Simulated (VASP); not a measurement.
# AlC3 (Pm-3m) in VASP: settings compared

The runs below take AlC3 through single point, with PBE+D4, PBEsol.

All numbers are computed with VASP 6.6.1; they aren't measurements. Logs are shortened: lines on timing, memory, paths and dates and some standing lists are left out, and cuts for length are marked.

### Step 1. The cell of the first run

Symmetry: Pm-3m, No. 221, cubic system. Conventional cell: a = 3.240 Å, b = 3.240 Å, c = 3.240 Å, α = 90.00°, β = 90.00°, γ = 90.00°. Within 3.0 Å of Al (site symmetry m-3m) lie 12 C at 2.29 Å. Within 3.0 Å of C (site symmetry 4/mmm) lie 4 Al at 2.29 Å and 8 C at 2.29 Å.

### Step 2. Single point, PBE+D4

Contents of INCAR:

```
SYSTEM = AlC3
  PREC = Accurate
  ENCUT = 600
  EDIFF = 1E-6
  ISMEAR = 1
  SIGMA = 0.15
  LREAL = .False.
  LASPH = .True.
  NELM = 120
  ALGO = Normal
  ISIF = 2
  LWAVE = .False.
  LCHARG = .True.
  GGA = PE
  IVDW = 13
  LELF = .True.
  LVHAR = .True.
  NBANDS = 16
  GGA_COMPAT = .False.
```

Contents of KPOINTS:

```
regular mesh
0
Gamma
  8 8 8
  0 0 0
```

Contents of POSCAR:

```
AlC3
1.0
    3.2399992118      0.0000000000      0.0000000000
    0.0000000000      3.2399992118      0.0000000000
    0.0000000000      0.0000000000      3.2399992118
Al C
1 3
Direct
    0.0000000000      0.0000000000      0.0000000000
    0.0000000000      0.5000000000      0.5000000000
    0.5000000000      0.0000000000      0.5000000000
    0.5000000000      0.5000000000      0.0000000000
```

Potentials or basis: VASP PAW PBE potentials, release 64 (Al, C).

Started as:

```sh
$ cat potpaw_PBE.64/Al/POTCAR potpaw_PBE.64/C/POTCAR > POTCAR
$ mpirun -np 1 vasp_std > vasp.out
```

OUTCAR:

```text
SYSTEM = AlC3
   PREC = Accurate
   ENCUT = 600
   EDIFF = 1E-6
   ISMEAR = 1
   LREAL = .False.
   LASPH = .True.
   NELM = 120
   ISIF = 2
   GGA = PE
   IVDW = 13

 ion  position               nearest neighbor table
   1  0.000  0.000  0.000-   2 2.29   3 2.29   4 2.29   2 2.29   3 2.29   2 2.29   4 2.29   2 2.29
                             3 2.29   4 2.29   3 2.29   4 2.29
   2  0.000  0.500  0.500-   1 2.29   1 2.29   1 2.29   1 2.29
   3  0.500  0.000  0.500-   1 2.29   1 2.29   1 2.29   1 2.29
   4  0.500  0.500  0.000-   1 2.29   1 2.29   1 2.29   1 2.29

  LATTYP: Found a simple cubic cell.
 ALAT       =     3.2399992118

  Lattice vectors:

 A1 = (   3.2399992118,   0.0000000000,   0.0000000000)
 A2 = (   0.0000000000,   3.2399992118,   0.0000000000)
 A3 = (   0.0000000000,   0.0000000000,   3.2399992118)

Analysis of symmetry for initial positions (statically):
=====================================================================
 Subroutine PRICEL returns:
 Original cell was already a primitive cell.

 Routine SETGRP: Setting up the symmetry group for a
 simple cubic supercell.

 Subroutine GETGRP returns: Found 48 space group operations
 (whereof 48 operations were pure point group operations)
 out of a pool of 48 trial point group operations.

The static configuration has the point symmetry O_h .

Analysis of symmetry for dynamics (positions and initial velocities):
=====================================================================
 Subroutine PRICEL returns:
 Original cell was already a primitive cell.

 Routine SETGRP: Setting up the symmetry group for a
 simple cubic supercell.

 Subroutine GETGRP returns: Found 48 space group operations
 (whereof 48 operations were pure point group operations)
 out of a pool of 48 trial point group operations.

The dynamic configuration has the point symmetry O_h .

 Subroutine INISYM returns: Found 48 space group operations
 (whereof 48 operations are pure point group operations),
 and found     1 'primitive' translations

----------------------------------------------------------------------------------------

                                     Primitive cell

  volume of cell :      34.0122

  direct lattice vectors                    reciprocal lattice vectors
     3.239999212  0.000000000  0.000000000     0.308642050  0.000000000  0.000000000
     0.000000000  3.239999212  0.000000000     0.000000000  0.308642050  0.000000000
     0.000000000  0.000000000  3.239999212     0.000000000  0.000000000  0.308642050

  length of vectors
     3.239999212  3.239999212  3.239999212     0.308642050  0.308642050  0.308642050

  position of ions in fractional coordinates (direct lattice)
     0.000000000  0.000000000  0.000000000
     0.000000000  0.500000000  0.500000000
     0.500000000  0.000000000  0.500000000
     0.500000000  0.500000000  0.000000000

  ion indices of the primitive-cell ions
   primitive index   ion index
                 1           1
                 2           2
                 3           3
                 4           4

----------------------------------------------------------------------------------------

 KPOINTS: regular mesh

Automatic generation of k-mesh.
 Grid dimensions read from file:
 generate k-points for:    8    8    8

 Generating k-lattice:

  Cartesian coordinates                     Fractional coordinates (reciprocal lattice)
     0.038580256  0.000000000  0.000000000     0.125000000  0.000000000  0.000000000
     0.000000000  0.038580256  0.000000000     0.000000000  0.125000000  0.000000000
     0.000000000  0.000000000  0.038580256     0.000000000  0.000000000  0.125000000

  Length of vectors
     0.038580256  0.038580256  0.038580256

  Shift w.r.t. Gamma in fractional coordinates (k-lattice)
     0.000000000  0.000000000  0.000000000

 Subroutine IBZKPT returns following result:
 ===========================================

 Found     35 irreducible k-points:

 Following reciprocal coordinates:
            Coordinates               Weight
  0.000000  0.000000  0.000000      1.000000
  0.125000  0.000000  0.000000      6.000000
  0.250000  0.000000  0.000000      6.000000
  0.375000  0.000000  0.000000      6.000000
  0.500000  0.000000  0.000000      3.000000
  0.125000  0.125000  0.000000     12.000000
[... 16 lines left out ...]
  0.375000  0.375000  0.125000     24.000000
  0.500000  0.375000  0.125000     24.000000
 [... further k-points ...]
   k-points           NKPTS =     35   k-points in BZ     NKDIM =     35   number of bands    NBANDS=     16
   number of dos      NEDOS =    301   number of ions     NIONS =      4
   total plane-waves  NPLWV =  21952
   dimension x,y,z NGX =    28 NGY =   28 NGZ =   28
   dimension x,y,z NGXF=    56 NGYF=   56 NGZF=   56
   ions per type =               1   3
   NGX,Y,Z   is equivalent  to a cutoff of  14.37, 14.37, 14.37 a.u.
   NGXF,Y,Z  is equivalent  to a cutoff of  28.73, 28.73, 28.73 a.u.
 SYSTEM =  AlC3
   PREC   = accura    normal or accurate (medium, high low for compatibility)
   ISTART =      0    job   : 0-new  1-cont  2-samecut
   ICHARG =      2    charge: 1-file 2-atom 10-const
   ISPIN  =      1    spin polarized calculation?
   LNONCOLLINEAR =      F non collinear calculations
   LSORBIT =      F    spin-orbit coupling
   LASPH  =      T    aspherical Exc in radial PAW
   ENCUT  =  600.0 eV  44.10 Ry    6.64 a.u.   6.47  6.47  6.47*2*pi/ulx,y,z
   NELM   =    120;   NELMIN=  2; NELMDL= -5     # of ELM steps
   EDIFF  = 0.1E-05   stopping-criterion for ELM
   LREAL  =      F    real-space projection
   EDIFFG = 0.1E-04   stopping-criterion for IOM
   NSW    =      0    number of steps for IOM
   IBRION =     -1    ionic relax: 0-MD 1-quasi-New 2-CG
   NFREE  =      0    steps in history (QN), initial steepest desc. (CG)
   ISIF   =      2    stress and relaxation
   ISYM   =      2    0-nonsym 1-usesym 2-fastsym
   POTIM  = 0.5000    time-step for ionic-motion
   TEBEG  =    0.0;   TEEND  =   0.0 temperature during run
   PSTRESS=    0.0 pullay stress
   NELECT =      15.0000    total number of electrons
   NUPDOWN=      -1.0000    fix difference up-down
   EMIN   =  10.00;   EMAX   =-10.00  energy-range for DOS
   EFERMI =   0.00;   METHOD = LEGACY
   ISMEAR =     1;   SIGMA  =   0.15  broadening in eV -4-tet -1-fermi 0-gaus
   EFERMI_NEDOS =   21; number of points for ismear=-14 and -15
   IALGO  =     38    algorithm
   IMIX   =      4    mixing-type and parameters
     AMIX     =   0.40;   BMIX     =  1.00
     AMIX_MAG =   1.60;   BMIX_MAG =  1.00
  volume/ion in A,a.u.               =       8.50        57.38
  Fermi-wavevector in a.u.,A,eV,Ry     =   1.246121  2.354828 21.127378  1.552818
  Thomas-Fermi vector in A             =   2.380313
   LORBIT       =      0    0 simple, 1 ext, 2 COOP (PROOUT), +10 PAW based schemes
   GGA     = PE    functional components
   LHFCALC =     F    Hartree Fock is set to
   AEXX    =    0.0000 exact exchange contribution
   IVDW    =    13    specifies the selected vdW correction
   LEPSILON=     F    determine dielectric tensor
   LRPA    =     F    only Hartree local field effects (RPA)
 non-spin polarized calculation
 Methfessel and Paxton  Order N= 1 SIGMA  =   0.15
  energy-cutoff  :      600.00
  volume of cell :       34.01
 maximum number of plane-waves:      1145
 NGX is ok and might be reduce to    28

 number of electron      15.0000000 magnetization

 Free energy of the ion-electron system (eV)
  ---------------------------------------------------
  ext. energy  EPLUGINS =         0.00000000
  ---------------------------------------------------
  free energy    TOTEN  =       -20.56539553 eV

  energy without entropy =      -20.55976515  energy(sigma->0) =      -20.56351874

 E-fermi :   8.8522     XC(G=0): -12.1289

 val. band max:        8.8224837931   @ k =   0.5000   0.2500   0.1250
 cond. band min:       8.8549259722   @ k =   0.3750   0.3750   0.1250
 fundamental gap:      0.0324421792
 Fermi energy:         8.8521803628

 k-point     1 :       0.0000    0.0000    0.0000
  band No.  band energies     occupation
      1      -8.3003      2.00000
      2       2.2130      2.00000
      3       2.2130      2.00000
      4       3.0819      2.00000
      5       3.0819      2.00000
      6       3.0819      2.00000
[... 8 lines left out ...]
     15      19.2815      0.00000
     16      21.1843      0.00000

 k-point     2 :       0.1250    0.0000    0.0000
  band No.  band energies     occupation
      1      -8.1122      2.00000
      2       0.4347      2.00000
      3       2.3330      2.00000
      4       3.2551      2.00000
      5       3.2551      2.00000
      6       4.6311      2.00000
[... 8 lines left out ...]
     15      19.9939      0.00000
     16      21.0571      0.00000

 k-point     3 :       0.2500    0.0000    0.0000
  band No.  band energies     occupation
      1      -7.5531      2.00000
      2      -1.6644      2.00000
      3       2.6651      2.00000
      4       3.7625      2.00000
      5       3.7625      2.00000
      6       6.1359      2.00000
[... 8 lines left out ...]
     15      20.5317      0.00000
     16      20.5317      0.00000

 k-point     4 :       0.3750    0.0000    0.0000
  band No.  band energies     occupation
      1      -6.6496      2.00000
      2      -3.5446      2.00000
      3       3.0918      2.00000
      4       4.5415      2.00000
      5       4.5415      2.00000
      6       7.3631      2.00000
[... 8 lines left out ...]
     15      19.9604      0.00000
     16      19.9604      0.00000

 k-point     5 :       0.5000    0.0000    0.0000
  band No.  band energies     occupation
      1      -5.7683      2.00000
      2      -4.7584      2.00000
      3       3.3177      2.00000
      4       5.1506      2.00000
      5       5.1506      2.00000
      6       6.7499      2.00000
[... 8 lines left out ...]
     15      19.7236      0.00000
     16      19.7236      0.00000

 k-point     6 :       0.1250    0.1250    0.0000
  band No.  band energies     occupation
      1      -7.9246      2.00000
      2       0.2534      2.00000
      3       1.0516      2.00000
      4       3.4279      2.00000
      5       3.9361      2.00000
      6       5.5238      2.00000
[... 8 lines left out ...]
     15      20.1566      0.00000
     16      20.3150      0.00000
[... 267 lines left out ...]
 k-point    21 :       0.3750    0.2500    0.1250
  band No.  band energies     occupation
      1      -5.7383      2.00000
      2      -2.7423      2.00000
      3      -0.0109      2.00000
      4       3.1411      2.00000
      5       3.7159      2.00000
      6       6.0301      2.00000
[... 8 lines left out ...]
     15      19.7879      0.00000
     16      20.8471      0.00000

 k-point    22 :       0.5000    0.2500    0.1250
  band No.  band energies     occupation
      1      -4.8668      2.00000
      2      -3.9066      2.00000
      3       0.4546      2.00000
      4       2.6818      2.00000
      5       4.0369      2.00000
      6       5.2384      2.00000
[... 8 lines left out ...]
     15      19.0560      0.00000
     16      20.5065      0.00000

 k-point    23 :       0.3750    0.3750    0.1250
  band No.  band energies     occupation
      1      -4.8588      2.00000
      2      -2.3470      2.00000
      3      -1.3995      2.00000
      4       1.7872      2.00000
      5       4.0776      2.00000
      6       6.0816      2.00000
[... 8 lines left out ...]
     15      19.7337      0.00000
     16      21.3535      0.00000

 k-point    24 :       0.5000    0.3750    0.1250
  band No.  band energies     occupation
      1      -3.9764      2.00000
      2      -3.1768      2.00000
      3      -1.2352      2.00000
      4       0.9550      2.00000
      5       4.7330      2.00000
      6       5.6032      2.00000
[... 8 lines left out ...]
     15      20.5104      0.00000
     16      21.1076      0.00000

 [... further k-points ...]

------------------------ aborting loop because EDIFF is reached ----------------------------------------

  DFT-D4 for vdW energy calculation

  Edisp (eV):   -1.10224

  FORCE on cell =-STRESS in cart. coord.  units (eV):
  Direction    XX          YY          ZZ          XY          YZ          ZX
  --------------------------------------------------------------------------------------
  -------------------------------------------------------------------------------------
  Total      -0.01701    -0.01701    -0.01701     0.00000    -0.00000     0.00000
  in kB      -0.80107    -0.80107    -0.80107     0.00000    -0.00000     0.00000
  external pressure =       -0.80 kB  Pullay stress =        0.00 kB

 VOLUME and BASIS-vectors are now :
 -----------------------------------------------------------------------------
  energy-cutoff  :      600.00
  volume of cell :       34.01
      direct lattice vectors                 reciprocal lattice vectors
     3.239999212  0.000000000  0.000000000     0.308642050  0.000000000  0.000000000
     0.000000000  3.239999212  0.000000000     0.000000000  0.308642050  0.000000000
     0.000000000  0.000000000  3.239999212     0.000000000  0.000000000  0.308642050

 POSITION                                       TOTAL-FORCE (eV/Angst)
 -----------------------------------------------------------------------------------
      0.00000      0.00000      0.00000         0.000000      0.000000      0.000000
      0.00000      1.62000      1.62000         0.000000      0.000000      0.000000
      1.62000      0.00000      1.62000         0.000000      0.000000      0.000000
      1.62000      1.62000      0.00000         0.000000      0.000000      0.000000
 -----------------------------------------------------------------------------------
    total drift:                                0.000000      0.000000      0.000000

  FREE ENERGIE OF THE ION-ELECTRON SYSTEM (eV)
  ---------------------------------------------------
  free  energy   TOTEN  =       -21.6676405087 eV

  energy  without entropy=      -21.6620101329  energy(sigma->0) =      -21.66576372
```

Run time: 14 s. Hardware: 1 thread of Intel Xeon 8481C, shared host; peak memory 0.16 GiB.

What came out:

| Item | Value |
| --- | --- |
| Free energy | -21.6676 eV |
| Pressure | -0.1 GPa |
| Band gap on the k mesh | zero (an odd number of electrons rules out a gap without spin polarisation) |
| Dispersion energy per atom | -0.276 eV |

Caveat: an odd number of electrons without spin polarisation forces a metal; a magnetic or distorted state may lie lower.

### Step 3. Single point, PBEsol

This run uses another cell than the first one, of 8.03 Å³/atom.

Contents of INCAR:

```
PREC = Accurate
ENCUT = 600
EDIFF = 1E-6
ISMEAR = 1
SIGMA = 0.15
LREAL = False
LASPH = True
NELM = 120
ALGO = Normal
ISIF = 2
LWAVE = False
LCHARG = False
GGA = PS
NBANDS = 16
GGA_COMPAT = False
```

Contents of KPOINTS:

```
regular mesh
0
Gamma
  8 8 8
```

Contents of POSCAR:

```
AlC3
1.0
    3.1787114139      0.0000000000      0.0000000000
    0.0000000000      3.1787114139      0.0000000000
    0.0000000000      0.0000000000      3.1787114139
Al C
1 3
Direct
    0.0000000000      0.0000000000      0.0000000000
    0.0000000000      0.5000000000      0.5000000000
    0.5000000000      0.0000000000      0.5000000000
    0.5000000000      0.5000000000      0.0000000000
```

Potentials or basis: VASP PAW PBE potentials, release 64 (Al, C).

Started as:

```sh
$ cat potpaw_PBE.64/Al/POTCAR potpaw_PBE.64/C/POTCAR > POTCAR
$ mpirun -np 1 vasp_std > vasp.out
```

It took 25 s on 1 thread of AMD EPYC (Zen 3), shared host; peak memory 0.13 GiB.

It converged, with:

```yaml
Free_energy: -22.4679 eV
Pressure: -0.1 GPa
Band_gap_on_the_k_mesh: zero (an odd number of electrons rules out a gap without spin polarisation)
```

Levels at points of the mesh, in eV from the Fermi level:
```
           k point  band 4  band 5  band 6  band 7  band 8  band 9  band 10  band 11  band 12  band 13
(0.00, 0.00, 0.00)   -6.19   -6.19   -6.19    1.39    1.39    1.39     1.95     4.42     4.42     4.42
(0.50, 0.00, 0.00)   -4.04   -4.04   -2.30   -2.30   -1.98   -0.38     0.52     3.91     3.91     8.94
(0.50, 0.50, 0.00)   -9.37   -1.51   -1.51   -0.93   -0.63   -0.13    -0.13     4.97     5.55     6.34
(0.50, 0.50, 0.50)   -8.28   -8.06   -8.06   -8.06   -1.16    5.30     5.30     5.30     5.76     5.76
```

Caveat: the PAW data sets were made with another functional, which shifts forces and pressure a little; an odd number of electrons without spin polarisation forces a metal; a magnetic or distorted state may lie lower.

The gap in the log of VASP goes by the Fermi energy; the results here count the filled bands.